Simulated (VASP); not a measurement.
# Pb (Fm-3m) in VASP: a series of runs

The runs below take Pb through single point, relaxation of cell and atoms, with PBE.

Everything below comes from runs of VASP 6.6.1. Logs are shortened: lines on timing, memory, paths and dates and some standing lists are left out, and cuts for length are marked.

## Step 1: The cell of the first run

Symmetry: Fm-3m, No. 225, cubic system. The conventional cell has a = 5.040 Å, b = 5.040 Å, c = 5.040 Å, α = 90.00°, β = 90.00°, γ = 90.00°. Pb (site symmetry m-3m) has 12 Pb at 3.56 Å within 4.7 Å.

## Step 2: Single point, PBE

File INCAR:

```
  PREC = Accurate
  ENCUT = 500
  EDIFF = 1E-6
  ISMEAR = 0
  SIGMA = 0.1
  LREAL = F
  LASPH = T
  NELM = 120
  ALGO = Normal
  ISIF = 2
  LWAVE = F
  LCHARG = F
  GGA = PE
  NBANDS = 13
  GGA_COMPAT = F
```

File KPOINTS:

```
Automatic mesh
0
Gamma
  20 20 20
```

File POSCAR:

```
Pb
1.0
    0.0000000000      2.5202192290      2.5202192290
    2.5202192290      0.0000000000      2.5202192290
    2.5202192290      2.5202192290      0.0000000000
Pb
1
Direct
    0.0000000000      0.0000000000      0.0000000000
```

Potentials or basis: VASP PAW PBE potentials, release 64 (Pb_d).

Launch:

```bash
cat potpaw_PBE.64/Pb_d/POTCAR > POTCAR
mpirun -np 1 vasp_std > vasp.out
```

OUTCAR:

```text
PREC = Accurate
   ENCUT = 500
   EDIFF = 1E-6
   ISMEAR = 0
   LREAL = F
   LASPH = T
   NELM = 120
   ISIF = 2
   GGA = PE

 ion  position               nearest neighbor table
   1  0.000  0.000  0.000-

  LATTYP: Found a face centered cubic cell.
 ALAT       =     5.0404384580

  Lattice vectors:

 A1 = (   0.0000000000,   2.5202192290,   2.5202192290)
 A2 = (   2.5202192290,   0.0000000000,   2.5202192290)
 A3 = (   2.5202192290,   2.5202192290,   0.0000000000)

Analysis of symmetry for initial positions (statically):
=====================================================================
 Subroutine PRICEL returns:
 Original cell was already a primitive cell.

 Routine SETGRP: Setting up the symmetry group for a
 face centered cubic supercell.

 Subroutine GETGRP returns: Found 48 space group operations
 (whereof 48 operations were pure point group operations)
 out of a pool of 48 trial point group operations.

The static configuration has the point symmetry O_h .

Analysis of symmetry for dynamics (positions and initial velocities):
=====================================================================
 Subroutine PRICEL returns:
 Original cell was already a primitive cell.

 Routine SETGRP: Setting up the symmetry group for a
 face centered cubic supercell.

 Subroutine GETGRP returns: Found 48 space group operations
 (whereof 48 operations were pure point group operations)
 out of a pool of 48 trial point group operations.

The dynamic configuration has the point symmetry O_h .

 Subroutine INISYM returns: Found 48 space group operations
 (whereof 48 operations are pure point group operations),
 and found     1 'primitive' translations

----------------------------------------------------------------------------------------

                                     Primitive cell

  volume of cell :      32.0144

  direct lattice vectors                    reciprocal lattice vectors
     0.000000000  2.520219229  2.520219229    -0.198395439  0.198395439  0.198395439
     2.520219229  0.000000000  2.520219229     0.198395439 -0.198395439  0.198395439
     2.520219229  2.520219229  0.000000000     0.198395439  0.198395439 -0.198395439

  length of vectors
     3.564128214  3.564128214  3.564128214     0.343630980  0.343630980  0.343630980

  position of ions in fractional coordinates (direct lattice)
     0.000000000  0.000000000  0.000000000

  ion indices of the primitive-cell ions
   primitive index   ion index
                 1           1

----------------------------------------------------------------------------------------

 KPOINTS: Automatic mesh

Automatic generation of k-mesh.
 Grid dimensions read from file:
 generate k-points for:   20   20   20

 Generating k-lattice:

  Cartesian coordinates                     Fractional coordinates (reciprocal lattice)
    -0.009919772  0.009919772  0.009919772     0.050000000  0.000000000  0.000000000
     0.009919772 -0.009919772  0.009919772     0.000000000  0.050000000  0.000000000
     0.009919772  0.009919772 -0.009919772     0.000000000  0.000000000  0.050000000

  Length of vectors
     0.017181549  0.017181549  0.017181549

  Shift w.r.t. Gamma in fractional coordinates (k-lattice)
     0.000000000  0.000000000  0.000000000

 Subroutine IBZKPT returns following result:
 ===========================================

 Found    256 irreducible k-points:

 Following reciprocal coordinates:
            Coordinates               Weight
  0.000000  0.000000  0.000000      1.000000
  0.050000  0.000000  0.000000      8.000000
  0.100000  0.000000  0.000000      8.000000
  0.150000  0.000000  0.000000      8.000000
  0.200000  0.000000  0.000000      8.000000
  0.250000  0.000000  0.000000      8.000000
[... 16 lines left out ...]
 -0.400000  0.050000  0.000000     24.000000
 -0.350000  0.050000  0.000000     24.000000
 [... further k-points ...]
   k-points           NKPTS =    256   k-points in BZ     NKDIM =    256   number of bands    NBANDS=     13
   number of dos      NEDOS =    301   number of ions     NIONS =      1
   total plane-waves  NPLWV =  21952
   dimension x,y,z NGX =    28 NGY =   28 NGZ =   28
   dimension x,y,z NGXF=    56 NGYF=   56 NGZF=   56
   ions per type =               1
   NGX,Y,Z   is equivalent  to a cutoff of  13.06, 13.06, 13.06 a.u.
   NGXF,Y,Z  is equivalent  to a cutoff of  26.12, 26.12, 26.12 a.u.
 SYSTEM =  unknown system
   PREC   = accura    normal or accurate (medium, high low for compatibility)
   ISTART =      0    job   : 0-new  1-cont  2-samecut
   ICHARG =      2    charge: 1-file 2-atom 10-const
   ISPIN  =      1    spin polarized calculation?
   LNONCOLLINEAR =      F non collinear calculations
   LSORBIT =      F    spin-orbit coupling
   LASPH  =      T    aspherical Exc in radial PAW
   ENCUT  =  500.0 eV  36.75 Ry    6.06 a.u.   6.50  6.50  6.50*2*pi/ulx,y,z
   NELM   =    120;   NELMIN=  2; NELMDL= -5     # of ELM steps
   EDIFF  = 0.1E-05   stopping-criterion for ELM
   LREAL  =      F    real-space projection
   EDIFFG = 0.1E-04   stopping-criterion for IOM
   NSW    =      0    number of steps for IOM
   IBRION =     -1    ionic relax: 0-MD 1-quasi-New 2-CG
   NFREE  =      0    steps in history (QN), initial steepest desc. (CG)
   ISIF   =      2    stress and relaxation
   ISYM   =      2    0-nonsym 1-usesym 2-fastsym
   POTIM  = 0.5000    time-step for ionic-motion
   TEBEG  =    0.0;   TEEND  =   0.0 temperature during run
   PSTRESS=    0.0 pullay stress
   NELECT =      14.0000    total number of electrons
   NUPDOWN=      -1.0000    fix difference up-down
   EMIN   =  10.00;   EMAX   =-10.00  energy-range for DOS
   EFERMI =   0.00;   METHOD = LEGACY
   ISMEAR =     0;   SIGMA  =   0.10  broadening in eV -4-tet -1-fermi 0-gaus
   EFERMI_NEDOS =   21; number of points for ismear=-14 and -15
   IALGO  =     38    algorithm
   IMIX   =      4    mixing-type and parameters
     AMIX     =   0.40;   BMIX     =  1.00
     AMIX_MAG =   1.60;   BMIX_MAG =  1.00
  volume/ion in A,a.u.               =      32.01       216.04
  Fermi-wavevector in a.u.,A,eV,Ry     =   1.242613  2.348198 21.008576  1.544087
  Thomas-Fermi vector in A             =   2.376960
   LORBIT       =      0    0 simple, 1 ext, 2 COOP (PROOUT), +10 PAW based schemes
   GGA     = PE    functional components
   LHFCALC =     F    Hartree Fock is set to
   AEXX    =    0.0000 exact exchange contribution
   IVDW    =     0    specifies the selected vdW correction
   LEPSILON=     F    determine dielectric tensor
   LRPA    =     F    only Hartree local field effects (RPA)
 non-spin polarized calculation
 Gauss-broadening in eV      SIGMA  =   0.10
  energy-cutoff  :      500.00
  volume of cell :       32.01
 maximum number of plane-waves:       869
 NGX is ok and might be reduce to    28

 number of electron      14.0000003 magnetization

 Free energy of the ion-electron system (eV)
  ---------------------------------------------------
  ext. energy  EPLUGINS =         0.00000000
  ---------------------------------------------------
  free energy    TOTEN  =        -3.56573772 eV

  energy without entropy =       -3.56271837  energy(sigma->0) =       -3.56422804

 E-fermi :   6.7102     XC(G=0):  -9.9268

 val. band max:        6.7048985242   @ k =  -0.4000   0.3500   0.1500
 cond. band min:       6.7140057062   @ k =   0.3500   0.2000   0.0000
 fundamental gap:      0.0091071819
 Fermi energy:         6.7101777017

 k-point     1 :       0.0000    0.0000    0.0000
  band No.  band energies     occupation
      1     -10.3482      2.00000
      2     -10.3482      2.00000
      3     -10.3482      2.00000
      4     -10.2302      2.00000
      5     -10.2302      2.00000
      6      -4.7088      2.00000
      7      13.6847      0.00000
      8      13.6847      0.00000
      9      13.6847      0.00000
     10      16.4129      0.00000
     11      17.3429      0.00000
     12      18.7825      0.00000
     13      18.7825      0.00000

 k-point     2 :       0.0500    0.0000    0.0000
  band No.  band energies     occupation
      1     -10.3481      2.00000
      2     -10.3450      2.00000
      3     -10.3450      2.00000
      4     -10.2304      2.00000
      5     -10.2304      2.00000
      6      -4.6634      2.00000
      7      13.0675      0.00000
      8      13.6265      0.00000
      9      13.6265      0.00000
     10      16.2478      0.00000
     11      17.6791      0.00000
     12      18.8862      0.00000
     13      18.8862      0.00000

 k-point     3 :       0.1000    0.0000    0.0000
  band No.  band energies     occupation
      1     -10.3481      2.00000
      2     -10.3365      2.00000
      3     -10.3365      2.00000
      4     -10.2303      2.00000
      5     -10.2303      2.00000
      6      -4.5271      2.00000
      7      11.7588      0.00000
      8      13.4665      0.00000
      9      13.4665      0.00000
     10      15.9819      0.00000
     11      18.2855      0.00000
     12      19.1718      0.00000
     13      19.1718      0.00000
[... 305 lines left out ...]
 k-point    23 :      -0.4000    0.0500    0.0000
  band No.  band energies     occupation
      1     -10.3602      2.00000
      2     -10.3348      2.00000
      3     -10.3308      2.00000
      4     -10.1347      2.00000
      5     -10.1250      2.00000
      6      -1.8342      2.00000
      7       3.5390      2.00000
      8      11.4326      0.00000
      9      12.1469      0.00000
     10      15.6542      0.00000
     11      16.1336      0.00000
     12      17.6907      0.00000
     13      18.4447      0.00000

 k-point    24 :      -0.3500    0.0500    0.0000
  band No.  band energies     occupation
      1     -10.3577      2.00000
      2     -10.3291      2.00000
      3     -10.3260      2.00000
      4     -10.1558      2.00000
      5     -10.1387      2.00000
      6      -2.3588      2.00000
      7       4.4854      2.00000
      8      11.4807      0.00000
      9      12.3956      0.00000
     10      15.6612      0.00000
     11      16.4108      0.00000
     12      17.7820      0.00000
     13      18.7527      0.00000

 [... further k-points ...]

------------------------ aborting loop because EDIFF is reached ----------------------------------------

  FORCE on cell =-STRESS in cart. coord.  units (eV):
  Direction    XX          YY          ZZ          XY          YZ          ZX
  --------------------------------------------------------------------------------------
  -------------------------------------------------------------------------------------
  Total       -0.0094204     -0.0094204     -0.0094204     -0.0000000      0.0000000     -0.0000000
  in kB       -0.4714508     -0.4714508     -0.4714508     -0.0000000      0.0000000     -0.0000000
  external PRESSURE =      -0.4714508 kB  Pullay stress =       0.0000000 kB

 VOLUME and BASIS-vectors are now :
 -----------------------------------------------------------------------------
  energy-cutoff  :      500.00
  volume of cell :       32.01
      direct lattice vectors                 reciprocal lattice vectors
     0.000000000  2.520219229  2.520219229    -0.198395439  0.198395439  0.198395439
     2.520219229  0.000000000  2.520219229     0.198395439 -0.198395439  0.198395439
     2.520219229  2.520219229  0.000000000     0.198395439  0.198395439 -0.198395439

 POSITION                                       TOTAL-FORCE (eV/Angst)
 -----------------------------------------------------------------------------------
      0.00000      0.00000      0.00000         0.000000      0.000000      0.000000
 -----------------------------------------------------------------------------------
    total drift:                               -0.000000     -0.000000     -0.000000

  FREE ENERGIE OF THE ION-ELECTRON SYSTEM (eV)
  ---------------------------------------------------
  free  energy   TOTEN  =        -3.5657377151 eV

  energy  without entropy=       -3.5627183742  energy(sigma->0) =       -3.56422804
```

Run time: 2.8 min. Hardware: 1 thread of Intel Xeon 8259CL, shared host; peak memory 0.23 GiB.

What came out:

- Free energy: -3.5657 eV
- Pressure: 0.0 GPa
- Band gap on the k mesh: zero (bands 7 and 8 overlap by 8.54 eV)

Caveat: spin-orbit coupling is left out, which moves the levels of the heavy elements.

## Step 3: Relaxation of cell and atoms, PBE

This run uses another cell than the first one, of 30.32 Å³/atom.

File INCAR:

```
SYSTEM = Pb
  PREC = Accurate
  ENCUT = 500
  EDIFF = 1E-7
  ISMEAR = 0
  SIGMA = 0.1
  LREAL = .False.
  LASPH = .True.
  NELM = 120
  ALGO = Normal
  ISIF = 3
  LWAVE = .False.
  LCHARG = .False.
  GGA = PE
  IBRION = 2
  NSW = 100
  EDIFFG = -0.002
  GGA_COMPAT = .False.
  NELMIN = 4
```

File KPOINTS:

```
regular mesh
0
Gamma
  20 20 20
  0 0 0
```

File POSCAR:

```
Pb
1.0
    0.0000000000      2.4750200000      2.4750200000
    2.4750200000      0.0000000000      2.4750200000
    2.4750200000      2.4750200000      0.0000000000
Pb
1
Direct
    0.0000000000      0.0000000000      0.0000000000
```

Potentials or basis: VASP PAW PBE potentials, release 64 (Pb_d).

Launch:

```bash
cat potpaw_PBE.64/Pb_d/POTCAR > POTCAR
mpirun -np 1 vasp_std > vasp.out
```

It took 6.1 min on 1 thread of Intel Xeon 8259CL, shared host; peak memory 0.23 GiB.

Results (log left out):

| Property | Result |
| --- | --- |
| Free energy | -3.5651 eV |
| Relaxed volume | 31.98 Å³/atom |
| Relaxed cell | a = 3.563 Å, b = 3.563 Å, c = 3.563 Å, α = 60.00°, β = 60.00°, γ = 60.00° |
| Space group after relaxing (to 0.1 Å) | Fm-3m (No. 225) |
| Energy gained by relaxing | 11.5 meV/atom |
| Ionic steps | 3 |
| Pressure after relaxing | 0.0 GPa |
| Band gap on the k mesh | zero (bands 7 and 8 overlap by 8.55 eV) |

The path:
```tsv
step	energy change (eV)	largest force (eV/Å)	pressure (GPa)	volume (Å³)
1	0.0000	0.0000	2.35	30.32
2	-0.0111	0.0000	-0.39	32.32
3	-0.0115	0.0000	0.01	31.98
```

Final structure:
```cif
data_structure
_symmetry_space_group_name_H-M 'P 1'
_symmetry_Int_Tables_number 1
_cell_length_a 3.5628
_cell_length_b 3.5628
_cell_length_c 3.5628
_cell_angle_alpha 60.000
_cell_angle_beta 60.000
_cell_angle_gamma 60.000
_cell_volume 31.98
loop_
_atom_site_label
_atom_site_type_symbol
_atom_site_fract_x
_atom_site_fract_y
_atom_site_fract_z
_atom_site_occupancy
Pb1 Pb 0.00000 0.00000 0.00000 1
```

Levels at points of the mesh, in eV from the Fermi level:
```
           k point  band 4  band 5  band 6  band 7  band 8  band 9  band 10  band 11
(0.00, 0.00, 0.00)  -16.94  -16.94  -11.43    6.98    6.98    6.98     9.70    10.65
(0.50, 0.00, 0.00)  -16.83  -16.83   -8.10   -3.97    5.27    5.27     8.98     9.18
(0.50, 0.50, 0.00)  -16.80  -16.80   -6.82   -3.09    1.97    1.97     5.21     6.46
```

Caveat: spin-orbit coupling is left out, which moves the levels of the heavy elements. PBE usually gives volumes a little too large and moduli too small.
